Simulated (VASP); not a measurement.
# Hf (Fd-3m) in VASP: further runs

Runs on Hf. Level: PBE. Tasks: single point.

Everything below comes from runs of VASP 6.6.1. Logs are shortened: lines on timing, memory, paths and dates and some standing lists are left out, and cuts for length are marked.

**1. The cell of the first run**

Symmetry: Fd-3m, No. 227, cubic system. Conventional cell: a = 6.435 Å, b = 6.435 Å, c = 6.435 Å, α = 90.00°, β = 90.00°, γ = 90.00°. Within 3.7 Å of Hf (site symmetry -43m) lie 4 Hf at 2.79 Å.

This isn't the form of Hf at room conditions, which is hcp.

**2. Single point, PBE (33.31 Å³/atom)**

Input file INCAR:

```
  PREC = Accurate
  ENCUT = 500
  EDIFF = 1E-6
  ISMEAR = -1
  SIGMA = 0.1
  LREAL = False
  LASPH = True
  NELM = 120
  ALGO = Normal
  ISIF = 2
  LWAVE = False
  LCHARG = False
  GGA = PE
  NBANDS = 17
  GGA_COMPAT = False
```

Input file KPOINTS:

```
Automatic mesh
0
Gamma
  12 12 12
```

Input file POSCAR:

```
Hf
1.0
    0.0000000000      3.2175065968      3.2175065968
    3.2175065968      0.0000000000      3.2175065968
    3.2175065968      3.2175065968      0.0000000000
Hf
2
Direct
   -0.1250000000     -0.1250000000     -0.1250000000
    0.1250000000      0.1250000000      0.1250000000
```

Potentials or basis: VASP PAW PBE potentials, release 64 (Hf_pv).

Run with:

```
$ cat potpaw_PBE.64/Hf_pv/POTCAR > POTCAR
$ mpirun -np 1 vasp_std > vasp.out
```

OUTCAR:

```text
PREC = Accurate
   ENCUT = 500
   EDIFF = 1E-6
   ISMEAR = -1
   LREAL = False
   LASPH = True
   NELM = 120
   ISIF = 2
   GGA = PE

 ion  position               nearest neighbor table
   1  0.875  0.875  0.875-   2 2.79   2 2.79   2 2.79   2 2.79
   2  0.125  0.125  0.125-   1 2.79   1 2.79   1 2.79   1 2.79

  LATTYP: Found a face centered cubic cell.
 ALAT       =     6.4350131936

  Lattice vectors:

 A1 = (   0.0000000000,   3.2175065968,   3.2175065968)
 A2 = (   3.2175065968,   0.0000000000,   3.2175065968)
 A3 = (   3.2175065968,   3.2175065968,   0.0000000000)

Analysis of symmetry for initial positions (statically):
=====================================================================
 Subroutine PRICEL returns:
 Original cell was already a primitive cell.

 Routine SETGRP: Setting up the symmetry group for a
 face centered cubic supercell.

 Subroutine GETGRP returns: Found 48 space group operations
 (whereof 12 operations were pure point group operations)
 out of a pool of 48 trial point group operations.

The static configuration has the point symmetry D_3d.
 The point group associated with its full space group is O_h .

Analysis of symmetry for dynamics (positions and initial velocities):
=====================================================================
 Subroutine PRICEL returns:
 Original cell was already a primitive cell.

 Routine SETGRP: Setting up the symmetry group for a
 face centered cubic supercell.

 Subroutine GETGRP returns: Found 48 space group operations
 (whereof 12 operations were pure point group operations)
 out of a pool of 48 trial point group operations.

The dynamic configuration has the point symmetry D_3d.
 The point group associated with its full space group is O_h .

 Subroutine INISYM returns: Found 48 space group operations
 (whereof 12 operations are pure point group operations),
 and found     1 'primitive' translations

----------------------------------------------------------------------------------------

                                     Primitive cell

  volume of cell :      66.6175

  direct lattice vectors                    reciprocal lattice vectors
     0.000000000  3.217506597  3.217506597    -0.155399837  0.155399837  0.155399837
     3.217506597  0.000000000  3.217506597     0.155399837 -0.155399837  0.155399837
     3.217506597  3.217506597  0.000000000     0.155399837  0.155399837 -0.155399837

  length of vectors
     4.550241466  4.550241466  4.550241466     0.269160413  0.269160413  0.269160413

  position of ions in fractional coordinates (direct lattice)
     0.875000000  0.875000000  0.875000000
     0.125000000  0.125000000  0.125000000

  ion indices of the primitive-cell ions
   primitive index   ion index
                 1           1
                 2           2

----------------------------------------------------------------------------------------

 KPOINTS: Automatic mesh

Automatic generation of k-mesh.
 Grid dimensions read from file:
 generate k-points for:   12   12   12

 Generating k-lattice:

  Cartesian coordinates                     Fractional coordinates (reciprocal lattice)
    -0.012949986  0.012949986  0.012949986     0.083333333  0.000000000  0.000000000
     0.012949986 -0.012949986  0.012949986     0.000000000  0.083333333  0.000000000
     0.012949986  0.012949986 -0.012949986     0.000000000  0.000000000  0.083333333

  Length of vectors
     0.022430034  0.022430034  0.022430034

  Shift w.r.t. Gamma in fractional coordinates (k-lattice)
     0.000000000  0.000000000  0.000000000

 Subroutine IBZKPT returns following result:
 ===========================================

 Found     72 irreducible k-points:

 Following reciprocal coordinates:
            Coordinates               Weight
  0.000000  0.000000  0.000000      1.000000
  0.083333  0.000000  0.000000      8.000000
  0.166667  0.000000  0.000000      8.000000
  0.250000  0.000000  0.000000      8.000000
  0.333333  0.000000  0.000000      8.000000
  0.416667  0.000000  0.000000      8.000000
[... 16 lines left out ...]
  0.500000  0.166667  0.000000     24.000000
 -0.416667  0.166667  0.000000     24.000000
 [... further k-points ...]
   k-points           NKPTS =     72   k-points in BZ     NKDIM =     72   number of bands    NBANDS=     17
   number of dos      NEDOS =    301   number of ions     NIONS =      2
   total plane-waves  NPLWV =  46656
   dimension x,y,z NGX =    36 NGY =   36 NGZ =   36
   dimension x,y,z NGXF=    72 NGYF=   72 NGZF=   72
   ions per type =               2
   NGX,Y,Z   is equivalent  to a cutoff of  13.15, 13.15, 13.15 a.u.
   NGXF,Y,Z  is equivalent  to a cutoff of  26.31, 26.31, 26.31 a.u.
 SYSTEM =  unknown system
   PREC   = accura    normal or accurate (medium, high low for compatibility)
   ISTART =      0    job   : 0-new  1-cont  2-samecut
   ICHARG =      2    charge: 1-file 2-atom 10-const
   ISPIN  =      1    spin polarized calculation?
   LNONCOLLINEAR =      F non collinear calculations
   LSORBIT =      F    spin-orbit coupling
   LASPH  =      T    aspherical Exc in radial PAW
   ENCUT  =  500.0 eV  36.75 Ry    6.06 a.u.   8.30  8.30  8.30*2*pi/ulx,y,z
   NELM   =    120;   NELMIN=  2; NELMDL= -5     # of ELM steps
   EDIFF  = 0.1E-05   stopping-criterion for ELM
   LREAL  =      F    real-space projection
   EDIFFG = 0.1E-04   stopping-criterion for IOM
   NSW    =      0    number of steps for IOM
   IBRION =     -1    ionic relax: 0-MD 1-quasi-New 2-CG
   NFREE  =      0    steps in history (QN), initial steepest desc. (CG)
   ISIF   =      2    stress and relaxation
   ISYM   =      2    0-nonsym 1-usesym 2-fastsym
   POTIM  = 0.5000    time-step for ionic-motion
   TEBEG  =    0.0;   TEEND  =   0.0 temperature during run
   PSTRESS=    0.0 pullay stress
   NELECT =      20.0000    total number of electrons
   NUPDOWN=      -1.0000    fix difference up-down
   EMIN   =  10.00;   EMAX   =-10.00  energy-range for DOS
   EFERMI =   0.00;   METHOD = LEGACY
   ISMEAR =    -1;   SIGMA  =   0.10  broadening in eV -4-tet -1-fermi 0-gaus
   EFERMI_NEDOS =   21; number of points for ismear=-14 and -15
   IALGO  =     38    algorithm
   IMIX   =      4    mixing-type and parameters
     AMIX     =   0.40;   BMIX     =  1.00
     AMIX_MAG =   1.60;   BMIX_MAG =  1.00
  volume/ion in A,a.u.               =      33.31       224.78
  Fermi-wavevector in a.u.,A,eV,Ry     =   1.096197  2.071512 16.349420  1.201648
  Thomas-Fermi vector in A             =   2.232535
   LORBIT       =      0    0 simple, 1 ext, 2 COOP (PROOUT), +10 PAW based schemes
   GGA     = PE    functional components
   LHFCALC =     F    Hartree Fock is set to
   AEXX    =    0.0000 exact exchange contribution
   IVDW    =     0    specifies the selected vdW correction
   LEPSILON=     F    determine dielectric tensor
   LRPA    =     F    only Hartree local field effects (RPA)
 non-spin polarized calculation
  energy-cutoff  :      500.00
  volume of cell :       66.62
 maximum number of plane-waves:      1713
 NGX is ok and might be reduce to    36

 number of electron      19.9999999 magnetization

 Free energy of the ion-electron system (eV)
  ---------------------------------------------------
  ext. energy  EPLUGINS =         0.00000000
  ---------------------------------------------------
  free energy    TOTEN  =       -14.54153183 eV

  energy without entropy =      -14.38459479  energy(sigma->0) =      -14.46306331

 E-fermi :   1.8036     XC(G=0):  -9.2695

 val. band max:        1.8025259359   @ k =   0.2500   0.1667   0.0000
 cond. band min:       1.8089639358   @ k =   0.5000   0.0000   0.0000
 fundamental gap:      0.0064379999
 Fermi energy:         1.8036257183

 k-point     1 :       0.0000    0.0000    0.0000
  band No.  band energies     occupation
      1     -29.1698      2.00000
      2     -29.1698      2.00000
      3     -29.1698      2.00000
      4     -28.5042      2.00000
      5     -28.5042      2.00000
      6     -28.5042      2.00000
[... 9 lines left out ...]
     16       7.7028      0.00000
     17       7.7028      0.00000

 k-point     2 :       0.0833    0.0000    0.0000
  band No.  band energies     occupation
      1     -29.1751      2.00000
      2     -29.1751      2.00000
      3     -29.1689      2.00000
      4     -28.5060      2.00000
      5     -28.4986      2.00000
      6     -28.4986      2.00000
[... 9 lines left out ...]
     16       7.6756      0.00000
     17       7.6756      0.00000

 k-point     3 :       0.1667    0.0000    0.0000
  band No.  band energies     occupation
      1     -29.1892      2.00000
      2     -29.1892      2.00000
      3     -29.1668      2.00000
      4     -28.5108      2.00000
      5     -28.4837      2.00000
      6     -28.4837      2.00000
[... 9 lines left out ...]
     16       7.5863      0.00000
     17       7.5863      0.00000

 k-point     4 :       0.2500    0.0000    0.0000
  band No.  band energies     occupation
      1     -29.2076      2.00000
      2     -29.2076      2.00000
      3     -29.1640      2.00000
      4     -28.5170      2.00000
      5     -28.4643      2.00000
      6     -28.4643      2.00000
[... 9 lines left out ...]
     16       7.4133      0.00000
     17       7.4133      0.00000

 k-point     5 :       0.3333    0.0000    0.0000
  band No.  band energies     occupation
      1     -29.2250      2.00000
      2     -29.2250      2.00000
      3     -29.1616      2.00000
      4     -28.5229      2.00000
      5     -28.4458      2.00000
      6     -28.4458      2.00000
[... 9 lines left out ...]
     16       7.1383      0.00000
     17       7.1383      0.00000

 k-point     6 :       0.4167    0.0000    0.0000
  band No.  band energies     occupation
      1     -29.2372      2.00000
      2     -29.2372      2.00000
      3     -29.1600      2.00000
      4     -28.5270      2.00000
      5     -28.4328      2.00000
      6     -28.4328      2.00000
[... 9 lines left out ...]
     16       6.8066      0.00000
     17       6.9157      0.00000

 k-point     7 :       0.5000    0.0000    0.0000
  band No.  band energies     occupation
      1     -29.2416      2.00000
      2     -29.2416      2.00000
      3     -29.1594      2.00000
      4     -28.5284      2.00000
      5     -28.4282      2.00000
      6     -28.4282      2.00000
[... 9 lines left out ...]
     16       6.5962      0.00000
     17       6.6260      0.00000

 k-point     8 :       0.0833    0.0833    0.0000
  band No.  band energies     occupation
      1     -29.1814      2.00000
      2     -29.1814      2.00000
      3     -29.1591      2.00000
      4     -28.5166      2.00000
      5     -28.4920      2.00000
      6     -28.4920      2.00000
[... 9 lines left out ...]
     16       7.5364      0.00000
     17       7.7793      0.00000
[... 203 lines left out ...]
      1     -29.2113      2.00000
      2     -29.2113      2.00000
      3     -29.1276      2.00000
      4     -28.5525      2.00000
      5     -28.4606      2.00000
      6     -28.4606      2.00000
[... 9 lines left out ...]
     16       7.0718      0.00000
     17       7.8696      0.00000

 k-point    20 :       0.2500    0.1667    0.0000
  band No.  band energies     occupation
      1     -29.2309      2.00000
      2     -29.2299      2.00000
      3     -29.1081      2.00000
      4     -28.5746      2.00000
      5     -28.4410      2.00000
      6     -28.4405      2.00000
[... 9 lines left out ...]
     16       6.7661      0.00000
     17       7.8503      0.00000

 k-point    21 :       0.3333    0.1667    0.0000
  band No.  band energies     occupation
      1     -29.2532      2.00000
      2     -29.2468      2.00000
      3     -29.0903      2.00000
      4     -28.5945      2.00000
      5     -28.4230      2.00000
      6     -28.4183      2.00000
[... 9 lines left out ...]
     16       6.4525      0.00000
     17       7.7051      0.00000

 k-point    22 :       0.4167    0.1667    0.0000
  band No.  band energies     occupation
      1     -29.2745      2.00000
      2     -29.2580      2.00000
      3     -29.0758      2.00000
      4     -28.6103      2.00000
      5     -28.4111      2.00000
      6     -28.3975      2.00000
[... 9 lines left out ...]
     16       6.2388      0.00000
     17       7.4229      0.00000

 k-point    23 :       0.5000    0.1667    0.0000
  band No.  band energies     occupation
      1     -29.2901      2.00000
      2     -29.2609      2.00000
      3     -29.0684      2.00000
      4     -28.6182      2.00000
      5     -28.4078      2.00000
      6     -28.3824      2.00000
[... 9 lines left out ...]
     16       6.4394      0.00000
     17       6.7396      0.00000

 k-point    24 :      -0.4167    0.1667    0.0000
  band No.  band energies     occupation
      1     -29.2960      2.00000
      2     -29.2551      2.00000
      3     -29.0714      2.00000
      4     -28.6148      2.00000
      5     -28.4139      2.00000
      6     -28.3767      2.00000
[... 9 lines left out ...]
     16       6.1035      0.00000
     17       6.8349      0.00000

 [... further k-points ...]

------------------------ aborting loop because EDIFF is reached ----------------------------------------

  FORCE on cell =-STRESS in cart. coord.  units (eV):
  Direction    XX          YY          ZZ          XY          YZ          ZX
  --------------------------------------------------------------------------------------
  -------------------------------------------------------------------------------------
  Total        0.5800457      0.5800457      0.5800457      0.0000000      0.0000000     -0.0000000
  in kB       13.9503284     13.9503284     13.9503284      0.0000000      0.0000000     -0.0000000
  external PRESSURE =      13.9503284 kB  Pullay stress =       0.0000000 kB

 VOLUME and BASIS-vectors are now :
 -----------------------------------------------------------------------------
  energy-cutoff  :      500.00
  volume of cell :       66.62
      direct lattice vectors                 reciprocal lattice vectors
     0.000000000  3.217506597  3.217506597    -0.155399837  0.155399837  0.155399837
     3.217506597  0.000000000  3.217506597     0.155399837 -0.155399837  0.155399837
     3.217506597  3.217506597  0.000000000     0.155399837  0.155399837 -0.155399837

 POSITION                                       TOTAL-FORCE (eV/Angst)
 -----------------------------------------------------------------------------------
      5.63064      5.63064      5.63064         0.000000     -0.000000     -0.000000
      0.80438      0.80438      0.80438        -0.000000      0.000000      0.000000
 -----------------------------------------------------------------------------------
    total drift:                                0.000000      0.000000      0.000000

  FREE ENERGIE OF THE ION-ELECTRON SYSTEM (eV)
  ---------------------------------------------------
  free  energy   TOTEN  =       -14.5415318293 eV

  energy  without entropy=      -14.3845947899  energy(sigma->0) =      -14.46306331
```

Wall time 1.9 min (1 thread of Intel Xeon 8481C, shared host); peak memory 0.24 GiB.

Results:

```
Free energy            : -14.5415 eV
Pressure               : 1.4 GPa
Band gap on the k mesh : zero (bands 10 and 11 overlap by 0.66 eV)
```

Levels at points of the mesh, in eV from the Fermi level:
```csv
k point,band 6,band 7,band 8,band 9,band 10,band 11,band 12,band 13,band 14,band 15
"(0.00, 0.00, 0.00)",-30.31,-5.21,-0.38,-0.38,0.16,0.16,0.16,2.14,2.14,2.14
"(0.50, 0.00, 0.00)",-30.23,-3.01,-0.92,-0.34,-0.34,0.01,0.20,0.20,3.20,3.20
"(0.50, 0.50, 0.00)",-30.16,-1.39,-1.39,-1.10,-1.10,0.33,0.33,2.16,2.16,3.66
```

Caveat: spin-orbit coupling is left out, which moves the levels of the heavy elements.

**3. Single point, PBE (29.80 Å³/atom)**

This run uses another cell than the first one, of 29.80 Å³/atom.

Input file INCAR:

```
SYSTEM = Hf
PREC = Accurate
ENCUT = 500
EDIFF = 1E-6
ISMEAR = -1
SIGMA = 0.1
LREAL = .False.
LASPH = .True.
NELM = 120
ALGO = Normal
ISIF = 2
LWAVE = .False.
LCHARG = .True.
GGA = PE
LELF = .True.
LVHAR = .True.
NBANDS = 17
GGA_COMPAT = .False.
```

Input file KPOINTS:

```
Automatic mesh
0
Gamma
  12 12 12
  0 0 0
```

Input file POSCAR:

```
Hf
1.0
    0.0000000000      3.1004011274      3.1004011274
    3.1004011274      0.0000000000      3.1004011274
    3.1004011274      3.1004011274      0.0000000000
Hf
2
Direct
   -0.1250000000     -0.1250000000     -0.1250000000
    0.1250000000      0.1250000000      0.1250000000
```

Potentials or basis: VASP PAW PBE potentials, release 64 (Hf_pv).

Run with:

```
$ cat potpaw_PBE.64/Hf_pv/POTCAR > POTCAR
$ mpirun -np 1 vasp_std > vasp.out
```

OUTCAR:

```text
SYSTEM = Hf
   PREC = Accurate
   ENCUT = 500
   EDIFF = 1E-6
   ISMEAR = -1
   LREAL = .False.
   LASPH = .True.
   NELM = 120
   ISIF = 2
   GGA = PE

 ion  position               nearest neighbor table
   1  0.875  0.875  0.875-   2 2.69   2 2.69   2 2.69   2 2.69
   2  0.125  0.125  0.125-   1 2.69   1 2.69   1 2.69   1 2.69

  LATTYP: Found a face centered cubic cell.
 ALAT       =     6.2008022548

  Lattice vectors:

[... 667 lines left out ...]

------------------------ aborting loop because EDIFF is reached ----------------------------------------

  FORCE on cell =-STRESS in cart. coord.  units (eV):
  Direction    XX          YY          ZZ          XY          YZ          ZX
  --------------------------------------------------------------------------------------
  -------------------------------------------------------------------------------------
  Total        1.9862462      1.9862462      1.9862462      0.0000000      0.0000000      0.0000000
  in kB       53.3900114     53.3900114     53.3900114      0.0000000      0.0000000      0.0000000
  external PRESSURE =      53.3900114 kB  Pullay stress =       0.0000000 kB

 VOLUME and BASIS-vectors are now :
 -----------------------------------------------------------------------------
  energy-cutoff  :      500.00
  volume of cell :       59.61
      direct lattice vectors                 reciprocal lattice vectors
     0.000000000  3.100401127  3.100401127    -0.161269455  0.161269455  0.161269455
     3.100401127  0.000000000  3.100401127     0.161269455 -0.161269455  0.161269455
     3.100401127  3.100401127  0.000000000     0.161269455  0.161269455 -0.161269455

 POSITION                                       TOTAL-FORCE (eV/Angst)
 -----------------------------------------------------------------------------------
      5.42570      5.42570      5.42570         0.000000     -0.000000     -0.000000
      0.77510      0.77510      0.77510        -0.000000      0.000000      0.000000
 -----------------------------------------------------------------------------------
    total drift:                                0.000000      0.000000     -0.000000

  FREE ENERGIE OF THE ION-ELECTRON SYSTEM (eV)
  ---------------------------------------------------
  free  energy   TOTEN  =       -14.3976872973 eV

  energy  without entropy=      -14.2533546939  energy(sigma->0) =      -14.32552100
```

Wall time 28 s (1 thread of Intel Xeon 8481C, shared host); peak memory 0.21 GiB.

What came out:

| Quantity | Value |
| --- | --- |
| Free energy | -14.3977 eV |
| Pressure | 5.3 GPa |
| Band gap on the k mesh | zero (bands 10 and 11 overlap by 0.64 eV) |

Caveat: the cell stands under pressure; spin-orbit coupling is left out, which moves the levels of the heavy elements.
